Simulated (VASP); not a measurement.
A run of VASP 6.6.1:

Contents of INCAR:

```
SYSTEM = ZrN
PREC     = Accurate       ! precision mode
ENCUT    = 520            ! plane-wave cutoff, eV
EDIFF    = 1E-6           ! SCF threshold, eV
ISMEAR   = 1              ! smearing method
SIGMA    = 0.1            ! smearing width, eV
LREAL    = .FALSE.        ! projectors in reciprocal space
LASPH    = .TRUE.         ! aspherical terms in the spheres
NELM     = 100            ! most SCF steps
ALGO     = Normal         ! electronic algorithm
ISIF     = 2              ! what is computed and relaxed
LWAVE    = .FALSE.        ! write WAVECAR
LCHARG   = .TRUE.         ! write CHGCAR
LDIPOL   = .TRUE.       
IDIPOL   = 3            
DIPOL    = 0.5 0.5 0.500
GGA      = PE             ! functional
LELF     = .TRUE.         ! ELF
LVHAR    = .TRUE.       
LVACPOTAV= .TRUE.       
NBANDS   = 44             ! bands
```

File KPOINTS:

```
Automatic mesh
0
G
  12 12 1
  0 0 0
```

The input POSCAR:

```
ZrN
1.0
    3.2492474845      0.0000000000      0.0000000000
    0.0000000000      3.2492474845      0.0000000000
    0.0000000000      0.0000000000     20.8926948376
Zr N
4 4
Direct
    0.0000000000      0.0000000000      0.3402992385
    0.5000000000      0.5000000000      0.4458147643
    0.0000000000      0.0000000000      0.5541852404
    0.5000000000      0.5000000000      0.6597007615
    0.5000000000      0.5000000000      0.3328477915
    0.0000000000      0.0000000000      0.4437721147
    0.5000000000      0.5000000000      0.5562278787
    0.0000000000      0.0000000000      0.6671522105
```

Potentials or basis: VASP PAW PBE potentials, release 64 (Zr_sv, N).

Run with:

```console
$ cat potpaw_PBE.64/Zr_sv/POTCAR potpaw_PBE.64/N/POTCAR > POTCAR
$ mpirun -np 1 vasp_std > vasp.out
```

Hardware: 1 thread of AMD EPYC 9R45 96-Core Processor (Zen 5) (shared host).

How long does it take, and how much memory?

Wall time 4.3 min on 1 thread of AMD EPYC 9R45 96-Core Processor (Zen 5) (shared host), peak memory 0.38 GiB. Counts: scf iterations 23, k points 28.
